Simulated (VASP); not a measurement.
A run of VASP 6.6.1 is set up as follows.

INCAR

```
SYSTEM = HC18F
PREC = Accurate
ENCUT = 1010
EDIFF = 1E-6
ISMEAR = 0
SIGMA = 0.02
LREAL = Auto
LASPH = .True.
NELM = 120
ALGO = Normal
ISIF = 2
LWAVE = .False.
LCHARG = .False.
GGA = PE
NBANDS = 56
GGA_COMPAT = .False.
NELMDL = -8
```

Contents of KPOINTS:

```
Automatic mesh
0
Gamma
  2 2 1
  0 0 0
```

POSCAR

```
HC18F
1.0
    7.3980000000      0.0000000000      0.0000000000
   -3.6990000000      6.4068560000      0.0000000000
    0.0000000000      0.0000000000     12.0000000000
C F H
18 1 1
Direct
   -0.0094677266     -0.0045850882      0.0742320000
    0.2102780700      0.1054693597      0.0739590833
   -0.0117760561      0.3278690827      0.0745081667
    0.2128881740      0.4400434472      0.0742177500
   -0.0108119013      0.6633840373      0.0738802500
    0.2115248152      0.7745243533      0.0738996667
    0.3214014542     -0.0057207467      0.0737150833
    0.5458045536      0.1065104319      0.0734518333
    0.3225379532      0.3299637139      0.0739483333
    0.5448468887      0.4411655264      0.0737205000
    0.3238208461      0.6623540470      0.0739593333
    0.5435552630      0.7720872765      0.0738636667
    0.6554961688     -0.0035824123      0.0737753333
    0.8780791615      0.1076243949      0.0745090000
    0.6570421170      0.3289644718      0.0734674167
    0.8768093368      0.4390431126      0.0738052500
    0.6547194587      0.6609252651      0.0738920000
    0.8791924728      0.7731135209      0.0739609167
    0.8299102762      0.2146261755      0.3379385833
    0.8741255035      0.2185827183      0.2642954167
```

Potentials or basis: VASP PAW PBE potentials, release 64 (C_h, F_h, H_h).

Run with:

```console
$ cat potpaw_PBE.64/C_h/POTCAR potpaw_PBE.64/F_h/POTCAR potpaw_PBE.64/H_h/POTCAR > POTCAR
$ mpirun -np 1 vasp_std > vasp.out
```

Question: Predict the largest force.

Answer: 0.027 eV/Å.

Question: Predict the band gap on the k mesh.

Answer: 0.20 eV.

Forces in eV/Å, atoms in the order of the input:
```
C    0.002 -0.004 -0.002
C    0.007 -0.009 -0.003
C   -0.009 -0.001  0.000
C   -0.006  0.009  0.000
C    0.009  0.008  0.000
C   -0.009 -0.004 -0.001
C   -0.011  0.005  0.000
C    0.001  0.006  0.001
C    0.008  0.008 -0.002
C   -0.011  0.000 -0.002
C    0.004 -0.011 -0.001
C    0.004 -0.009  0.000
C    0.006  0.010  0.000
C   -0.006 -0.008 -0.007
C   -0.003 -0.013  0.000
C    0.008 -0.001  0.000
C   -0.007  0.006 -0.001
C   -0.003  0.009  0.000
F    0.019  0.003 -0.010
H   -0.002 -0.003  0.027
```

Caveat: the k points lie up to 0.49 Å⁻¹ apart; there is no dipole correction, which matters where the two faces differ.

Time and hardware: the PBE single point behind this (20 atoms in its input) took 13 min on one MPI rank of Intel Xeon 6975P-C (Granite Rapids). The host was shared with other jobs, which can slow a run.
